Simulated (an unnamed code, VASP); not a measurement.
## Two plane-wave programs on HfO2

```
CELL_PARAMETERS angstrom
-5.08032 5.16487 4.89088
5.08032 -5.16487 4.89088
5.08032 5.16487 -4.89088
ATOMIC_POSITIONS crystal
Hf 0.00487 0.00267 0.27960
Hf 0.50487 0.50267 0.27960
Hf 0.50487 0.00267 0.77960
Hf 0.00487 0.50267 0.77960
Hf 0.74513 0.02474 0.49780
Hf 0.24513 0.52474 0.49780
Hf 0.24513 0.02474 0.99781
Hf 0.74513 0.52474 0.99781
Hf 0.72307 0.22526 0.22040
Hf 0.22307 0.72526 0.22040
Hf 0.22307 0.22526 0.72040
Hf 0.72307 0.72526 0.72040
Hf 0.02693 0.24733 0.00219
Hf 0.52693 0.74733 0.00219
Hf 0.52693 0.24733 0.50219
Hf 0.02693 0.74733 0.50219
O 0.96219 0.46219 0.00000
O 0.46219 0.96219 0.00000
O 0.46219 0.46219 0.50000
O 0.96219 0.96219 0.50000
O 0.28781 0.28781 0.00000
O 0.78781 0.78781 0.00000
O 0.78781 0.28781 0.50000
O 0.28781 0.78781 0.50000
O 0.75547 0.00547 0.25000
O 0.25547 0.50547 0.25000
O 0.25547 0.00547 0.75000
O 0.75547 0.50547 0.75000
O 0.49453 0.24453 0.25000
O 0.99453 0.74453 0.25000
O 0.99453 0.24453 0.75000
O 0.49453 0.74453 0.75000
O 0.27956 0.10433 0.48842
O 0.77956 0.60433 0.48842
O 0.77956 0.10433 0.98842
O 0.27956 0.60433 0.98842
O 0.97044 0.45886 0.32477
O 0.47044 0.95886 0.32477
O 0.47044 0.45886 0.82477
O 0.97044 0.95886 0.82477
O 0.61591 0.29114 0.01158
O 0.11591 0.79114 0.01158
O 0.11591 0.29114 0.51158
O 0.61591 0.79114 0.51158
O 0.13409 0.14567 0.17523
O 0.63409 0.64567 0.17523
O 0.63409 0.14567 0.67523
O 0.13409 0.64567 0.67523
```

Alike in both runs: task single point; functional PBE; k mesh 2 × 2 × 2; occupations gaussian, width 0.05 eV; no spin polarisation.

|  | VASP | unnamed code |
| --- | --- | --- |
| version | VASP 6.6.1 | unnamed code |
| potentials or method | VASP PAW PBE potentials, release 64 (Hf_pv, O) | scalar-relativistic, plane waves, PAW |
| plane-wave cutoff (eV) | 520 | 420 |
| valence electrons in the cell | 352 | 608 |

VASP gave:

```
gap on the k mesh at the Fermi level (eV) : 3.82
rms of the force components (eV/Å)        : 0.043
```

**Question.** Estimate the unnamed code's values.

**Answer.** gap on the k mesh at the Fermi level (eV): 3.86; rms of the force components (eV/Å): 0.081.

Atom by atom the forces differ by 0.042 eV/Å (rms over components). The functional is the same, so the differences come from potentials, cutoffs and numerics. VASP's potentials hold 352 valence electrons a cell and the unnamed code's 608, so a difference there can come from the potentials and not from the codes. The unnamed code's warnings: structure snapped to symmetry.

The k mesh is coarse, so the values compare programs but aren't converged. Neither program's run includes spin-orbit coupling.

Cost of the runs:

- unnamed code: 40 s of wall time on 4 threads of an Arm Neoverse N1, started by `dft run input.yaml --threads 4 --pin off --max-ram 10240MiB --backend cpu --events-out ev --progress --plain --runs-dir out`.

Each time is that of a single run on a shared host, so it is rough. A run may also have computed things that aren't shown. The unnamed code was a development build.
